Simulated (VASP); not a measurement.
A run of VASP 6.6.1:

File INCAR:

```
  ALGO = Normal
  DIPOL = 0.5 0.5 0.395
  EDIFF = 1E-6
  ENCUT = 400
  GGA = PE
  GGA_COMPAT = F
  IDIPOL = 3
  ISIF = 2
  ISMEAR = 0
  IVDW = 12
  LASPH = T
  LCHARG = T
  LDIPOL = T
  LELF = T
  LREAL = F
  LVACPOTAV = T
  LVHAR = T
  LWAVE = F
  NBANDS = 31
  NELM = 120
  NELMDL = -8
  PREC = Accurate
  SIGMA = 0.05
```

The input KPOINTS:

```
k-points
0
Gamma
  9 9 1
```

File POSCAR:

```
Te2Pt
1.0
    3.9734935633      0.0000000000      0.0000000000
   -1.9867467817      3.4411463676      0.0000000000
    0.0000000000      0.0000000000     23.1334675916
Te Pt
4 2
Direct
    0.6666666667      0.3333333333      0.1945233667
    0.3333333333      0.6666666667      0.3162834870
    0.5000000000      1.3333333333      0.4731990028
    0.1666666667      1.6666666667      0.5949591231
    0.0000000000      0.0000000000      0.2554034269
   -0.1666666667      1.0000000000      0.5340790629
```

Potentials or basis: VASP PAW PBE potentials, release 64 (Te, Pt).

The run is started by

```console
$ cat potpaw_PBE.64/Te/POTCAR potpaw_PBE.64/Pt/POTCAR > POTCAR
$ mpirun -np 1 vasp_std > vasp.out
```

Hardware: 1 thread of Oxide Virtual Turin-like Processor, with other jobs on the host.

**Question.** How long does it take, and how much memory?

**Answer.** It took 14 min on 1 thread of Oxide Virtual Turin-like Processor, with other jobs on the host, peak memory 0.46 GiB. Counts: scf iterations 27, k points 41.
